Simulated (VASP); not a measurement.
# CoO (P3m1) in VASP: notebook, part 2 of 2

VASP 6.6.1.

### 4 Single point, PBEsol, collinear spin, antiferromagnetic start

The input, INCAR:

```
PREC     = Accurate       # precision mode
ENCUT    = 520            # plane-wave cutoff, eV
EDIFF    = 1E-6           # SCF threshold, eV
ISMEAR   = -1             # smearing method
SIGMA    = 0.05           # smearing width, eV
LREAL    = F              # projectors in reciprocal space
LASPH    = T              # aspherical terms in the spheres
NELM     = 150            # most SCF steps
ALGO     = Fast           # electronic algorithm
ISIF     = 2              # what is computed and relaxed
LWAVE    = F              # write WAVECAR
LCHARG   = F              # write CHGCAR
ISPIN    = 2              # spin polarisation
MAGMOM   = 2 -2 0 0       # initial moments
LORBIT   = 11             # projections on sites
LMAXMIX  = 4              # l up to which the mixer works
GGA      = PS             # functional
NBANDS   = 27             # bands
```

The input, KPOINTS:

```
Automatic mesh
0
Gamma
  10 10 5
```

The input, POSCAR:

```
CoO
1.0
    3.1976457435      0.0000000000      0.0000000000
   -1.5988228718      2.7692424462      0.0000000000
    0.0000000000      0.0000000000      5.2287097100
Co O
2 2
Direct
    0.3333333333      0.6666666667      0.5033624100
    0.0000000000      0.0000000000      0.0034741400
    0.3333333333      0.6666666667      0.8715556000
    0.0000000000      0.0000000000      0.3716088500
```

Potentials or basis: VASP PAW PBE potentials, release 64 (Co, O).

On the command line:

```console
$ cat potpaw_PBE.64/Co/POTCAR potpaw_PBE.64/O/POTCAR > POTCAR
$ mpirun -np 1 vasp_std > vasp.out
```

OUTCAR:

```text
PREC = Accurate
   ENCUT = 520
   EDIFF = 1E-6
   ISMEAR = -1
   LREAL = F
   LASPH = T
   NELM = 150
   ISIF = 2
   ISPIN = 2
   LORBIT = 11
   GGA = PS

 ion  position               nearest neighbor table
   1  0.333  0.667  0.503-   3 1.93   4 1.97   4 1.97   4 1.97
   2  0.000  0.000  0.003-   4 1.92   3 1.97   3 1.97   3 1.97
   3  0.333  0.667  0.872-   1 1.93   2 1.97   2 1.97   2 1.97
   4  0.000  0.000  0.372-   2 1.92   1 1.97   1 1.97   1 1.97

  LATTYP: Found a hexagonal cell.
 ALAT       =     3.1976457435
 C/A-ratio  =     1.6351747909

[... 1669 lines left out ...]
      direct lattice vectors                 reciprocal lattice vectors
     3.197645743  0.000000000  0.000000000     0.312730077  0.180554794  0.000000000
    -1.598822872  2.769242446  0.000000000     0.000000000  0.361109588  0.000000000
     0.000000000  0.000000000  5.228709710     0.000000000  0.000000000  0.191251773

 POSITION                                       TOTAL-FORCE (eV/Angst)
 -----------------------------------------------------------------------------------
     -0.00000      1.84616      2.63194        -0.000000     -0.000000      0.096625
      0.00000      0.00000      0.01817         0.000000      0.000000      0.091280
     -0.00000      1.84616      4.55711         0.000000      0.000000     -0.093352
      0.00000      0.00000      1.94303        -0.000000      0.000000     -0.094553
 -----------------------------------------------------------------------------------
    total drift:                               -0.000000     -0.000001     -0.000802

  FREE ENERGIE OF THE ION-ELECTRON SYSTEM (eV)
  ---------------------------------------------------
  free  energy   TOTEN  =       -28.4060868125 eV

  energy  without entropy=      -28.3730925736  energy(sigma->0) =      -28.38958969

 total charge

# of ion       s       p       d       tot
------------------------------------------
    1        0.345   0.434   7.218   7.996
    2        0.345   0.433   7.217   7.995
    3        1.548   3.406   0.000   4.955
    4        1.548   3.407   0.000   4.955
--------------------------------------------------
tot          3.786   7.680  14.435  25.901

 magnetization (x)

# of ion       s       p       d       tot
------------------------------------------
    1        0.008   0.039   2.185   2.232
    2       -0.008  -0.039  -2.186  -2.233
    3       -0.011  -0.145   0.000  -0.156
    4        0.011   0.145   0.000   0.155
--------------------------------------------------
tot          0.000  -0.000  -0.001  -0.001
```

OSZICAR:

```text
N       E                     dE             d eps       ncg     rms          rms(c)
DAV:   1     0.249696061065E+03    0.24970E+03   -0.13399E+04  6296   0.130E+03
DAV:   2    -0.607294862089E+01   -0.25577E+03   -0.22910E+03  6444   0.310E+02
DAV:   3    -0.330110428511E+02   -0.26938E+02   -0.25485E+02  6914   0.115E+02
DAV:   4    -0.336277003202E+02   -0.61666E+00   -0.61386E+00  7034   0.179E+01
DAV:   5    -0.336475693674E+02   -0.19869E-01   -0.19865E-01  8359   0.302E+00    0.234E+01
RMM:   6    -0.341049891205E+02   -0.45742E+00   -0.32369E+01  7182   0.517E+01    0.341E+01
RMM:   7    -0.284675499568E+02    0.56374E+01   -0.86977E+00  6504   0.254E+01    0.100E+01
RMM:   8    -0.284392758920E+02    0.28274E-01   -0.91361E-02  7179   0.250E+00    0.541E+00
RMM:   9    -0.287740992201E+02   -0.33482E+00   -0.25767E-01  7933   0.412E+00    0.988E+00
RMM:  10    -0.284073422873E+02    0.36676E+00   -0.17870E-01  7497   0.381E+00    0.165E+00
RMM:  11    -0.284083633034E+02   -0.10210E-02   -0.14153E-02  7025   0.102E+00    0.654E-01
RMM:  12    -0.284059359846E+02    0.24273E-02   -0.86540E-03  7441   0.681E-01    0.216E-01
RMM:  13    -0.284060317826E+02   -0.95798E-04   -0.10167E-03  8042   0.264E-01    0.120E-01
RMM:  14    -0.284060450975E+02   -0.13315E-04   -0.24646E-04  8606   0.108E-01    0.713E-02
RMM:  15    -0.284060814329E+02   -0.36335E-04   -0.11537E-04  7564   0.675E-02    0.272E-02
RMM:  16    -0.284060840249E+02   -0.25919E-05   -0.37877E-05  9371   0.390E-02    0.166E-02
RMM:  17    -0.284060866031E+02   -0.25783E-05   -0.65408E-06  8034   0.177E-02    0.104E-02
RMM:  18    -0.284060868125E+02   -0.20932E-06   -0.28782E-06  6441   0.106E-02
   1 F= -.28406087E+02 E0= -.28389590E+02  d E =-.329942E-01  mag=    -0.0010
```

stdout:

```text
POSCAR found type information on POSCAR CoO
 POSCAR found :  2 types and       4 ions
 scaLAPACK will be used
 -----------------------------------------------------------------------------
|                                                                             |
|                                                                             |
|     You enforced a specific xc type in the INCAR file but a different       |
|     I HOPE YOU KNOW WHAT YOU ARE DOING!                                     |
|                                                                             |
 -----------------------------------------------------------------------------

 LDA part: xc-table for (Slater+PW92), standard interpolation
 POSCAR, INCAR and KPOINTS ok, starting setup
 FFT: planning ... GRIDC
 FFT: planning ... GRID_SOFT
 FFT: planning ... GRID
 WAVECAR not read
 entering main loop
```

Wall time 4.8 min (1 thread of Oxide Virtual Turin-like, shared host); peak memory 0.21 GiB.

What came out:

| Property | Result |
| --- | --- |
| Free energy | -28.4061 eV |
| Pressure | -10.0 GPa |
| Largest force | 0.097 eV/Å |
| Band gap on the k mesh | zero (filled and empty bands overlap) |
| Net moment | 0.00 μB per cell |
| Site moments | Co +2.23, -2.23; O -0.16, +0.15 μB |
| Valence electrons inside the program's atomic spheres | Co 8.00; O 4.96 |

Forces on the atoms (eV/Å):
```
Co   0.000  0.000  0.097
Co   0.000  0.000  0.091
O    0.000  0.000 -0.093
O    0.000  0.000 -0.095
```

Levels at points of the mesh, in eV from the Fermi level:
Spin up:
```csv
k point,band 13,band 14,band 15,band 16,band 17,band 18
"(0.00, 0.00, 0.00)",-0.96,-0.01,-0.01,0.15,1.53,1.95
"(0.50, 0.00, 0.00)",-1.38,-0.27,-0.15,-0.02,0.72,1.18
```
Spin down:
```
           k point  band 13  band 14  band 15  band 16  band 17  band 18
(0.00, 0.00, 0.00)    -0.96    -0.01    -0.01     0.15     1.53     1.95
(0.50, 0.00, 0.00)    -1.38    -0.27    -0.15    -0.02     0.72     1.18
```

Caveat: the cell stands under tension; the PAW data sets were made with another functional, which shifts forces and pressure a little; semilocal functionals often make such compounds metallic where correlation or magnetic order opens a gap, which also shifts bond lengths.

### 5 Overview

```tsv
potentials or basis	spin	fixed moment (μB)	k mesh	cutoff (eV)	gap on the mesh (eV)	pressure (GPa)	moment (μB)	largest force (eV/Å)
VASP PAW PBE potentials, release 64 (Co_sv, O)	collinear, zero start	0.0	8 × 8 × 5	700	-	-22.8	0.00	0.12
VASP PAW PBE potentials, release 64 (Co, O)	off	-	10 × 10 × 5	520	none	-22.1	-	0.08
VASP PAW PBE potentials, release 64 (Co, O)	collinear, antiferromagnetic start	-	10 × 10 × 5	520	none	-10.0	0.00	0.10
```

Alike in all rows: task single point; level PBEsol; cell as given; smearing fermi-dirac 0.05 eV.

Caveats: the PAW data sets were made with another functional, which shifts forces and pressure a little; semilocal functionals often make such compounds metallic where correlation or magnetic order opens a gap, which also shifts bond lengths (at least some runs); the stress differs along the axes, from -25 to -18 GPa (at least some runs); the total moment is fixed, so each spin has its own Fermi level (at least some runs); the stress differs along the axes, from -25 to -17 GPa (at least some runs); the cell stands under tension (at least some runs).

Absolute energies hang on the potentials; compare differences alone.
